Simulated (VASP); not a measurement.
# Ir in VASP: notebook

The runs below take Ir through single point, with PBE.

Program: VASP 6.6.1. These are calculated values, not measurements. Logs are shortened: lines on timing, memory, paths and dates and some standing lists are left out, and cuts for length are marked.

### Step 1. The cell of the first run

The typed cell holds 4 atoms: a = 2.754 Å, b = 4.754 Å, c = 4.450 Å, α = 90.03°, β = 89.99°, γ = 90.00°.

This isn't the form of Ir at room conditions, which is fcc.

### Step 2. Single point, PBE

Input file INCAR:

```
PREC = Accurate
ENCUT = 520
EDIFF = 1E-7
ISMEAR = 0
SIGMA = 0.2
LREAL = False
LASPH = True
NELM = 100
ALGO = Normal
ISIF = 2
LWAVE = False
LCHARG = False
GGA = PE
NBANDS = 26
```

Input file KPOINTS:

```
Automatic mesh
0
Gamma
  8 4 4
```

Input file POSCAR:

```
Ir
1.0
   -0.0020809874     -0.0026314522      2.7536959869
    4.7542047577     -0.0027170062      0.0036596510
    0.0004845078      4.4499342485      0.0049381742
Ir
4
Direct
   -0.4999121633      0.3329384827      0.2500257232
    0.0000707728      0.1670668488      0.7499691932
   -0.0001103202      0.8329598481      0.2500152443
    0.4999517108      0.6670348204      0.7499898392
```

Potentials or basis: VASP PAW PBE potentials, release 64 (Ir).

Launch:

```console
> cat potpaw_PBE.64/Ir/POTCAR > POTCAR
> mpirun -np 1 vasp_std > vasp.out
```

OUTCAR:

```text
PREC = Accurate
   ENCUT = 520
   EDIFF = 1E-7
   ISMEAR = 0
   LREAL = False
   LASPH = True
   NELM = 100
   ISIF = 2
   GGA = PE

 ion  position               nearest neighbor table
   1  0.500  0.333  0.250-   2 2.73   2 2.73   2 2.73   2 2.73   4 2.73   4 2.73   3 2.75   3 2.75
                             3 2.75   3 2.75
   2  0.000  0.167  0.750-   1 2.73   1 2.73   1 2.73   1 2.73   3 2.73   3 2.73   4 2.75   4 2.75
                             4 2.75   4 2.75
   3  1.000  0.833  0.250-   4 2.73   4 2.73   4 2.73   2 2.73   4 2.73   2 2.73   1 2.75   1 2.75
                             1 2.75   1 2.75
   4  0.500  0.667  0.750-   3 2.73   3 2.73   3 2.73   1 2.73   3 2.73   1 2.73   2 2.75   2 2.75
                             2 2.75   2 2.75

  LATTYP: Found a triclinic cell.
 ALAT       =     5.2326873988
 B/A-ratio  =     0.5262492904
 C/A-ratio  =     0.9085593272
 COS(alpha) =     0.0000146105
 COS(beta)  =     0.0004003755
 COS(gamma) =     0.5261183027

  Lattice vectors:

 A1 = (   0.0025654952,   4.4525657007,  -2.7487578127)
 A2 = (   0.0020809874,   0.0026314522,  -2.7536959869)
 A3 = (  -4.7542047577,   0.0027170062,  -0.0036596510)

Analysis of symmetry for initial positions (statically):
=====================================================================
 Subroutine PRICEL returns:
 Original cell was already a primitive cell.

 Routine SETGRP: Setting up the symmetry group for a
 triclinic supercell.

 Subroutine GETGRP returns: Found  1 space group operations
 (whereof  1 operations were pure point group operations)
 out of a pool of  2 trial point group operations.

The static configuration has the point symmetry C_1 .

Analysis of symmetry for dynamics (positions and initial velocities):
=====================================================================
 Subroutine PRICEL returns:
 Original cell was already a primitive cell.

 Routine SETGRP: Setting up the symmetry group for a
 triclinic supercell.

 Subroutine GETGRP returns: Found  1 space group operations
 (whereof  1 operations were pure point group operations)
 out of a pool of  2 trial point group operations.

The dynamic configuration has the point symmetry C_1 .

 Subroutine INISYM returns: Found  1 space group operations
 (whereof  1 operations are pure point group operations),
 and found     1 'primitive' translations

----------------------------------------------------------------------------------------

                                     Primitive cell

  volume of cell :      58.2570

  direct lattice vectors                    reciprocal lattice vectors
    -0.002080987 -0.002631452  2.753695987    -0.000279771 -0.000402961  0.363147698
     4.754204758 -0.002717006  0.003659651     0.210339985 -0.000023078  0.000158933
     0.000484508  4.449934248  0.004938174     0.000128262  0.224722169  0.000214843

  length of vectors
     2.753698031  4.754206943  4.449937015     0.363148029  0.210340046  0.224722308

  position of ions in fractional coordinates (direct lattice)
     0.500087837  0.332938483  0.250025723
     0.000070773  0.167066849  0.749969193
     0.999889680  0.832959848  0.250015244
     0.499951711  0.667034820  0.749989839

  ion indices of the primitive-cell ions
   primitive index   ion index
                 1           1
                 2           2
                 3           3
                 4           4

----------------------------------------------------------------------------------------

 KPOINTS: Automatic mesh

Automatic generation of k-mesh.
 Grid dimensions read from file:
 generate k-points for:    8    4    4

 Generating k-lattice:

  Cartesian coordinates                     Fractional coordinates (reciprocal lattice)
    -0.000034971 -0.000050370  0.045393462     0.125000000  0.000000000  0.000000000
     0.052584996 -0.000005770  0.000039733     0.000000000  0.250000000 -0.000000000
     0.000032066  0.056180542  0.000053711     0.000000000 -0.000000000  0.250000000

  Length of vectors
     0.045393504  0.052585011  0.056180577

  Shift w.r.t. Gamma in fractional coordinates (k-lattice)
     0.000000000  0.000000000  0.000000000

 Subroutine IBZKPT returns following result:
 ===========================================

 Found     68 irreducible k-points:

 Following reciprocal coordinates:
            Coordinates               Weight
  0.000000  0.000000  0.000000      1.000000
  0.125000 -0.000000  0.000000      2.000000
  0.250000 -0.000000  0.000000      2.000000
  0.375000 -0.000000  0.000000      2.000000
  0.500000 -0.000000  0.000000      1.000000
  0.000000  0.250000  0.000000      2.000000
[... 16 lines left out ...]
  0.500000 -0.000000  0.250000      2.000000
 -0.375000 -0.000000  0.250000      2.000000
 [... further k-points ...]
   k-points           NKPTS =     68   k-points in BZ     NKDIM =     68   number of bands    NBANDS=     26
   number of dos      NEDOS =    301   number of ions     NIONS =      4
   total plane-waves  NPLWV =  25920
   dimension x,y,z NGX =    20 NGY =   36 NGZ =   36
   dimension x,y,z NGXF=    40 NGYF=   72 NGZF=   72
   ions per type =               4
   NGX,Y,Z   is equivalent  to a cutoff of  12.07, 12.59, 13.45 a.u.
   NGXF,Y,Z  is equivalent  to a cutoff of  24.15, 25.18, 26.90 a.u.
 SYSTEM =  unknown system
   PREC   = accura    normal or accurate (medium, high low for compatibility)
   ISTART =      0    job   : 0-new  1-cont  2-samecut
   ICHARG =      2    charge: 1-file 2-atom 10-const
   ISPIN  =      1    spin polarized calculation?
   LNONCOLLINEAR =      F non collinear calculations
   LSORBIT =      F    spin-orbit coupling
   LASPH  =      T    aspherical Exc in radial PAW
   ENCUT  =  520.0 eV  38.22 Ry    6.18 a.u.   5.12  8.84  8.27*2*pi/ulx,y,z
   NELM   =    100;   NELMIN=  2; NELMDL= -5     # of ELM steps
   EDIFF  = 0.1E-06   stopping-criterion for ELM
   LREAL  =      F    real-space projection
   EDIFFG = 0.1E-05   stopping-criterion for IOM
   NSW    =      0    number of steps for IOM
   IBRION =     -1    ionic relax: 0-MD 1-quasi-New 2-CG
   NFREE  =      0    steps in history (QN), initial steepest desc. (CG)
   ISIF   =      2    stress and relaxation
   ISYM   =      2    0-nonsym 1-usesym 2-fastsym
   POTIM  = 0.5000    time-step for ionic-motion
   TEBEG  =    0.0;   TEEND  =   0.0 temperature during run
   PSTRESS=    0.0 pullay stress
   NELECT =      36.0000    total number of electrons
   NUPDOWN=      -1.0000    fix difference up-down
   EMIN   =  10.00;   EMAX   =-10.00  energy-range for DOS
   EFERMI =   0.00;   METHOD = LEGACY
   ISMEAR =     0;   SIGMA  =   0.20  broadening in eV -4-tet -1-fermi 0-gaus
   EFERMI_NEDOS =   21; number of points for ismear=-14 and -15
   IALGO  =     38    algorithm
   IMIX   =      4    mixing-type and parameters
     AMIX     =   0.40;   BMIX     =  1.00
     AMIX_MAG =   1.60;   BMIX_MAG =  1.00
  volume/ion in A,a.u.               =      14.56        98.28
  Fermi-wavevector in a.u.,A,eV,Ry     =   1.394418  2.635068 26.455183  1.944401
  Thomas-Fermi vector in A             =   2.517969
   LORBIT       =      0    0 simple, 1 ext, 2 COOP (PROOUT), +10 PAW based schemes
   GGA     = PE    functional components
   LHFCALC =     F    Hartree Fock is set to
   AEXX    =    0.0000 exact exchange contribution
   IVDW    =     0    specifies the selected vdW correction
   LEPSILON=     F    determine dielectric tensor
   LRPA    =     F    only Hartree local field effects (RPA)
 non-spin polarized calculation
 Gauss-broadening in eV      SIGMA  =   0.20
  energy-cutoff  :      520.00
  volume of cell :       58.26
 maximum number of plane-waves:      1588
   NGX = 11   NGY = 17   NGZ = 17

 number of electron      35.9999997 magnetization

 Free energy of the ion-electron system (eV)
  ---------------------------------------------------
  ext. energy  EPLUGINS =         0.00000000
  ---------------------------------------------------
  free energy    TOTEN  =       -35.14618729 eV

  energy without entropy =      -35.05975069  energy(sigma->0) =      -35.10296899

 E-fermi :  10.0318     XC(G=0): -13.8145

 val. band max:       10.0134088496   @ k =  -0.3750  -0.0000   0.2500
 cond. band min:      10.0481337831   @ k =   0.0000   0.2500   0.2500
 fundamental gap:      0.0347249335
 Fermi energy:        10.0318421457

 k-point     1 :       0.0000    0.0000    0.0000
  band No.  band energies     occupation
      1      -0.9005      2.00000
      2       2.1386      2.00000
      3       2.7342      2.00000
      4       2.8285      2.00000
      5       3.3864      2.00000
      6       6.0253      2.00000
[... 18 lines left out ...]
     25      16.8714      0.00000
     26      18.1315      0.00000

 k-point     2 :       0.1250   -0.0000    0.0000
  band No.  band energies     occupation
      1      -0.4630      2.00000
      2       2.5198      2.00000
      3       3.1645      2.00000
      4       3.2267      2.00000
      5       3.4244      2.00000
      6       5.6972      2.00000
[... 18 lines left out ...]
     25      16.8048      0.00000
     26      18.8717      0.00000

 k-point     3 :       0.2500   -0.0000    0.0000
  band No.  band energies     occupation
      1       0.7296      2.00000
      2       3.4081      2.00000
      3       3.4599      2.00000
      4       4.0362      2.00000
      5       4.1175      2.00000
      6       4.9979      2.00000
[... 572 lines left out ...]
 k-point    23 :       0.5000   -0.0000    0.2500
  band No.  band energies     occupation
      1       3.5071      2.00000
      2       3.5073      2.00000
      3       3.5815      2.00000
      4       3.5819      2.00000
      5       4.5656      2.00000
      6       4.5660      2.00000
[... 18 lines left out ...]
     25      17.5458      0.00000
     26      17.5473      0.00000

 k-point    24 :      -0.3750   -0.0000    0.2500
  band No.  band energies     occupation
      1       2.5525      2.00000
      2       3.7801      2.00000
      3       3.9200      2.00000
      4       4.0344      2.00000
      5       4.3785      2.00000
      6       4.6018      2.00000
[... 18 lines left out ...]
     25      17.5426      0.00000
     26      19.4319      0.00000

 [... further k-points ...]

------------------------ aborting loop because EDIFF is reached ----------------------------------------

  FORCE on cell =-STRESS in cart. coord.  units (eV):
  Direction    XX          YY          ZZ          XY          YZ          ZX
  --------------------------------------------------------------------------------------
  -------------------------------------------------------------------------------------
  Total        0.2017161      0.2094148      0.2537623      0.0193872     -0.0058687     -0.0009686
  in kB        5.5475708      5.7592999      6.9789399      0.5331834     -0.1614012     -0.0266379
  external PRESSURE =       6.0952702 kB  Pullay stress =       0.0000000 kB

 VOLUME and BASIS-vectors are now :
 -----------------------------------------------------------------------------
  energy-cutoff  :      520.00
  volume of cell :       58.26
      direct lattice vectors                 reciprocal lattice vectors
    -0.002080987 -0.002631452  2.753695987    -0.000279771 -0.000402961  0.363147698
     4.754204758 -0.002717006  0.003659651     0.210339985 -0.000023078  0.000158933
     0.000484508  4.449934248  0.004938174     0.000128262  0.224722169  0.000214843

 POSITION                                       TOTAL-FORCE (eV/Angst)
 -----------------------------------------------------------------------------------
      1.58194      1.11038      1.37954        -0.000622     -0.002961     -0.001929
      0.79463      3.33686      0.00451         0.000030      0.003194     -0.000909
      3.95810      1.10766      2.75768        -0.002394     -0.001868      0.002519
      3.17054      3.33428      1.38286         0.002987      0.001635      0.000319
 -----------------------------------------------------------------------------------
    total drift:                                0.000030      0.000001     -0.000001

  FREE ENERGIE OF THE ION-ELECTRON SYSTEM (eV)
  ---------------------------------------------------
  free  energy   TOTEN  =       -35.1461872865 eV

  energy  without entropy=      -35.0597506912  energy(sigma->0) =      -35.10296899
```

Run time: 34 s. Hardware: 1 thread of Intel Xeon 6975P-C (Granite Rapids), shared host; peak memory 0.21 GiB.

Results:

```
Free energy            : -35.1462 eV
Pressure               : 0.6 GPa
Largest force          : 0.004 eV/Å
Band gap on the k mesh : zero (bands 18 and 19 overlap by 2.31 eV)
```

Forces on the atoms (eV/Å):
```
Ir  -0.001 -0.003 -0.002
Ir   0.000  0.003 -0.001
Ir  -0.002 -0.002  0.003
Ir   0.003  0.002  0.000
```

Stress tensor (GPa, compression positive):
```
 0.55  0.05  0.00
 0.05  0.58 -0.02
 0.00 -0.02  0.70
```

Levels at points of the mesh, in eV from the Fermi level:
| k point | band 15 | band 16 | band 17 | band 18 | band 19 | band 20 | band 21 | band 22 |
| --- | --- | --- | --- | --- | --- | --- | --- | --- |
| (0.00, 0.00, 0.00) | -2.32 | -2.29 | -0.73 | 0.25 | 0.26 | 0.67 | 0.92 | 1.06 |
| (0.50, 0.00, 0.00) | -1.08 | -1.08 | 0.46 | 0.46 | 0.55 | 0.55 | 2.42 | 2.42 |
| (0.00, 0.50, 0.00) | -1.93 | -1.92 | -1.88 | -1.88 | -1.38 | -1.38 | 0.72 | 0.72 |
| (0.50, 0.50, 0.00) | 0.65 | 0.65 | 0.93 | 0.93 | 1.06 | 1.06 | 2.84 | 2.84 |
| (0.00, 0.00, 0.50) | -0.93 | -0.92 | -0.48 | -0.47 | -0.45 | -0.45 | 0.90 | 0.91 |
| (0.50, 0.00, 0.50) | -2.52 | -2.52 | 0.72 | 0.72 | 0.73 | 0.73 | 3.43 | 3.43 |
| (0.00, 0.50, 0.50) | -2.57 | -2.57 | -0.50 | -0.49 | -0.49 | -0.49 | 0.33 | 0.33 |
| (0.50, 0.50, 0.50) | -0.92 | -0.92 | 0.89 | 0.89 | 0.89 | 0.89 | 1.96 | 1.96 |

Caveat: spin-orbit coupling is left out, which moves the levels of the heavy elements.

(Continued in part 2 of 2.)

The gap in the log of VASP goes by the Fermi energy; the results here count the filled bands.